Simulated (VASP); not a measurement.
A run of VASP 6.6.1 is set up as follows.

Contents of INCAR:

```
  PREC = Accurate
  ENCUT = 520
  EDIFF = 1E-7
  ISMEAR = 1
  SIGMA = 0.1
  LREAL = False
  LASPH = True
  NELM = 120
  ALGO = Normal
  ISIF = 2
  LWAVE = False
  LCHARG = False
  LDIPOL = True
  IDIPOL = 3
  DIPOL = 0.5 0.5 0.540
  GGA = PE
  IVDW = 12
  IBRION = 2
  NSW = 80
  EDIFFG = -0.08
  GGA_COMPAT = False
  NELMIN = 4
  NELMDL = -8
```

Contents of KPOINTS:

```
regular mesh
0
Gamma
  10 10 1
```

Contents of POSCAR:

```
Al3Si2MoN4
1.0
    2.8939869664      0.0000000000      0.0000000000
   -1.4469934832      2.5062662062      0.0000000000
    0.0000000000      0.0000000000     28.4977557647
Al N Si Mo
3 4 2 1
Selective dynamics
Direct
    0.0000000000      0.0000000000      0.2456333775  F F F
    0.6666670000      0.3333330000      0.3263003738  T T T
    0.3333330000      0.6666670000      0.4069708457  T T T
    0.3333330000      0.6666670000      0.5087332450  T T T
    1.0000000000      0.0000000000      0.5876868306  T T T
    1.0000000000      0.0000000000      0.6754130369  T T T
    0.3333330000      0.6666670000      0.7543666225  T T T
    1.0000000000      0.0000000000      0.5262784862  T T T
    1.0000000000      0.0000000000      0.7368213812  T T T
    0.6666660000      0.3333340000      0.6315499337  T T T
```

Potentials or basis: VASP PAW PBE potentials, release 64 (Al, N, Si, Mo_sv).

Command:

```bash
$ cat potpaw_PBE.64/Al/POTCAR potpaw_PBE.64/N/POTCAR potpaw_PBE.64/Si/POTCAR potpaw_PBE.64/Mo_sv/POTCAR > POTCAR
$ mpirun -np 1 vasp_std > vasp.out
```

Question: Estimate the energy gained by relaxing.

Answer: 1.1 meV/atom.

Question: Estimate the dispersion energy per atom.

Answer: -0.279 eV.

Final structure:
```yaml
crystal:
  lattice:
    - [2.89399, 0.00000, 0.00000]
    - [-1.44699, 2.50627, 0.00000]
    - [0.00000, 0.00000, 28.49776]
  atoms:
    - { symbol: Al, position: [0.00000, 0.00000, 0.24563] }
    - { symbol: Al, position: [0.66667, 0.33333, 0.32599] }
    - { symbol: Al, position: [0.33333, 0.66667, 0.40668] }
    - { symbol: N, position: [0.33333, 0.66667, 0.50925] }
    - { symbol: N, position: [0.00000, 0.00000, 0.58796] }
    - { symbol: N, position: [0.00000, 0.00000, 0.67519] }
    - { symbol: N, position: [0.33333, 0.66667, 0.75407] }
    - { symbol: Si, position: [0.00000, 0.00000, 0.52730] }
    - { symbol: Si, position: [0.00000, 0.00000, 0.73622] }
    - { symbol: Mo, position: [0.66667, 0.33333, 0.63162] }
```

Timing: the PBE+D3(BJ) relaxation behind this (10 atoms in its input) took 34 min of wall time on one MPI rank of Intel Xeon 8259CL. The host was shared, so the time is rough.
